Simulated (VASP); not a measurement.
# KC2 in VASP: further runs, part 2 of 2

VASP 6.6.1.

## (3) Single point, PBE

Input file INCAR:

```
PREC = Accurate ; ENCUT = 910
EDIFF = 1E-6 ; ISMEAR = 0
SIGMA = 0.1 ; LREAL = F
LASPH = T ; NELM = 120
ALGO = Normal ; ISIF = 2
LWAVE = F ; LCHARG = F
GGA = PE ; NBANDS = 16
GGA_COMPAT = F
```

Input file KPOINTS:

```
regular mesh
0
Gamma
  6 6 6
```

Input file POSCAR:

```
KC2
1.0
   -2.1872352229      2.1872352229      3.6797713335
    2.1872352229     -2.1872352229      3.6797713335
    2.1872352229      2.1872352229     -3.6797713335
K C
1 2
Direct
    0.0000000000      0.0000000000      0.0000000000
    0.5856902737      0.5856902737      0.0000000000
    0.4143097263      0.4143097263      0.0000000000
```

Potentials or basis: VASP PAW PBE potentials, release 64 (K_sv, C_h).

Started as:

```console
> cat potpaw_PBE.64/K_sv/POTCAR potpaw_PBE.64/C_h/POTCAR > POTCAR
> mpirun -np 1 vasp_std > vasp.out
```

OUTCAR:

```text
PREC = Accurate
   ENCUT = 910
   EDIFF = 1E-6
   ISMEAR = 0
   LREAL = F
   LASPH = T
   NELM = 120
   ISIF = 2
   GGA = PE

 ion  position               nearest neighbor table
   1  0.000  0.000  0.000-
   2  0.586  0.586  0.000-   3 1.26
   3  0.414  0.414  0.000-   2 1.26

  LATTYP: Found a body centered tetragonal cell.
 ALAT       =     4.3744704458
 C/A-ratio  =     1.6823848185

  Lattice vectors:

 A1 = (  -2.1872352229,   2.1872352229,   3.6797713335)
 A2 = (   2.1872352229,  -2.1872352229,   3.6797713335)
 A3 = (   2.1872352229,   2.1872352229,  -3.6797713335)

Analysis of symmetry for initial positions (statically):
=====================================================================
 Subroutine PRICEL returns:
 Original cell was already a primitive cell.

 Routine SETGRP: Setting up the symmetry group for a
 body centered tetragonal supercell.

 Subroutine GETGRP returns: Found 16 space group operations
 (whereof 16 operations were pure point group operations)
 out of a pool of 16 trial point group operations.

The static configuration has the point symmetry D_4h.

Analysis of symmetry for dynamics (positions and initial velocities):
=====================================================================
 Subroutine PRICEL returns:
 Original cell was already a primitive cell.

 Routine SETGRP: Setting up the symmetry group for a
 body centered tetragonal supercell.

 Subroutine GETGRP returns: Found 16 space group operations
 (whereof 16 operations were pure point group operations)
 out of a pool of 16 trial point group operations.

The dynamic configuration has the point symmetry D_4h.

 Subroutine INISYM returns: Found 16 space group operations
 (whereof 16 operations are pure point group operations),
 and found     1 'primitive' translations
[... 113 lines left out ...]
   EFERMI_NEDOS =   21; number of points for ismear=-14 and -15
   IALGO  =     38    algorithm
   IMIX   =      4    mixing-type and parameters
     AMIX     =   0.40;   BMIX     =  1.00
     AMIX_MAG =   1.60;   BMIX_MAG =  1.00
  volume/ion in A,a.u.               =      23.47       158.40
  Fermi-wavevector in a.u.,A,eV,Ry     =   1.019375  1.926339 14.138152  1.039125
  Thomas-Fermi vector in A             =   2.152885
   LORBIT       =      0    0 simple, 1 ext, 2 COOP (PROOUT), +10 PAW based schemes
   GGA     = PE    functional components
   LHFCALC =     F    Hartree Fock is set to
   AEXX    =    0.0000 exact exchange contribution
   IVDW    =     0    specifies the selected vdW correction
   LEPSILON=     F    determine dielectric tensor
   LRPA    =     F    only Hartree local field effects (RPA)
 non-spin polarized calculation
 Gauss-broadening in eV      SIGMA  =   0.10
  energy-cutoff  :      910.00
  volume of cell :       70.42
 maximum number of plane-waves:      4408
   NGX = 23   NGY = 23   NGZ = 23

 number of electron      17.0000000 magnetization

 Free energy of the ion-electron system (eV)
  ---------------------------------------------------
  ext. energy  EPLUGINS =         0.00000000
  ---------------------------------------------------
  free energy    TOTEN  =       -15.47054896 eV

  energy without entropy =      -15.44204149  energy(sigma->0) =      -15.45629522

 E-fermi :  -2.1189     XC(G=0):  -7.4850

 val. band max:       -2.1331919072   @ k =  -0.1667   0.3333   0.1667
 cond. band min:      -2.1156387564   @ k =   0.5000   0.1667   0.0000
 fundamental gap:      0.0175531509
 Fermi energy:        -2.1188972851

 k-point     1 :       0.0000    0.0000    0.0000
  band No.  band energies     occupation
      1     -29.6846      2.00000
      2     -13.8740      2.00000
      3     -13.1822      2.00000
      4     -13.1437      2.00000
      5     -13.1437      2.00000
      6      -4.2957      2.00000
[... 433 lines left out ...]
      3     -13.2061      2.00000
      4     -13.1499      2.00000
      5     -13.0576      2.00000
      6      -4.9036      2.00000
[... 8 lines left out ...]
     15       8.1696      0.00000
     16       8.4925      0.00000

 [... further k-points ...]

------------------------ aborting loop because EDIFF is reached ----------------------------------------

  FORCE on cell =-STRESS in cart. coord.  units (eV):
  Direction    XX          YY          ZZ          XY          YZ          ZX
  --------------------------------------------------------------------------------------
  -------------------------------------------------------------------------------------
  Total        0.0095241      0.0095241     -0.0176533      0.0000000     -0.0000000      0.0000000
  in kB        0.2167012      0.2167012     -0.4016659      0.0000000     -0.0000000      0.0000000
  external PRESSURE =       0.0105788 kB  Pullay stress =       0.0000000 kB

 VOLUME and BASIS-vectors are now :
 -----------------------------------------------------------------------------
  energy-cutoff  :      910.00
  volume of cell :       70.42
      direct lattice vectors                 reciprocal lattice vectors
    -2.187235223  2.187235223  3.679771334     0.000000000  0.228599098  0.135878008
     2.187235223 -2.187235223  3.679771334     0.228599098  0.000000000  0.135878008
     2.187235223  2.187235223 -3.679771334     0.228599098  0.228599098  0.000000000

 POSITION                                       TOTAL-FORCE (eV/Angst)
 -----------------------------------------------------------------------------------
      0.00000      0.00000      0.00000         0.000000      0.000000     -0.000000
      0.00000      0.00000      4.31041        -0.000000     -0.000000     -0.024065
      0.00000      0.00000      3.04913         0.000000      0.000000      0.024065
 -----------------------------------------------------------------------------------
    total drift:                                0.000000     -0.000000      0.000000

  FREE ENERGIE OF THE ION-ELECTRON SYSTEM (eV)
  ---------------------------------------------------
  free  energy   TOTEN  =       -15.4705489571 eV

  energy  without entropy=      -15.4420414921  energy(sigma->0) =      -15.45629522
```

stdout:

```text
POSCAR found type information on POSCAR K C
 POSCAR found :  2 types and       3 ions
 scaLAPACK will be used
 LDA part: xc-table for (Slater+PW92), standard interpolation
 POSCAR, INCAR and KPOINTS ok, starting setup
 FFT: planning ... GRIDC
 FFT: planning ... GRID_SOFT
 FFT: planning ... GRID
 WAVECAR not read
 entering main loop
```

Run time: 74 s. Hardware: 1 thread of AMD EPYC 7R13 (Zen 3), shared host; peak memory 0.32 GiB.

Results:

```yaml
Free_energy: -15.4705 eV
Pressure: 0.0 GPa
Largest_force: 0.024 eV/Å
Band_gap_on_the_k_mesh: zero (an odd number of electrons rules out a gap without spin polarisation)
```

Forces in eV/Å, atoms in the order of the input:
```
K    0.000  0.000  0.000
C    0.000  0.000 -0.024
C    0.000  0.000  0.024
```

Levels at points of the mesh, in eV from the Fermi level:
| k point | band 6 | band 7 | band 8 | band 9 | band 10 | band 11 | band 12 | band 13 |
| --- | --- | --- | --- | --- | --- | --- | --- | --- |
| (0.00, 0.00, 0.00) | -2.18 | -0.98 | -0.18 | -0.18 | 5.56 | 5.56 | 7.19 | 8.01 |
| (0.50, 0.00, 0.00) | -2.75 | -0.89 | -0.47 | -0.02 | 5.82 | 6.69 | 8.22 | 9.61 |
| (0.50, 0.50, 0.00) | -2.44 | -0.83 | -0.41 | -0.10 | 4.19 | 7.01 | 9.44 | 9.79 |
| (0.50, 0.50, 0.50) | -2.97 | -0.40 | -0.40 | 0.34 | 6.81 | 7.31 | 7.31 | 7.47 |

Caveat: the cutoff is under 1.25 times the usual one of these potentials, so pressure, stress and relaxed cells hold a basis-set (Pulay) error.
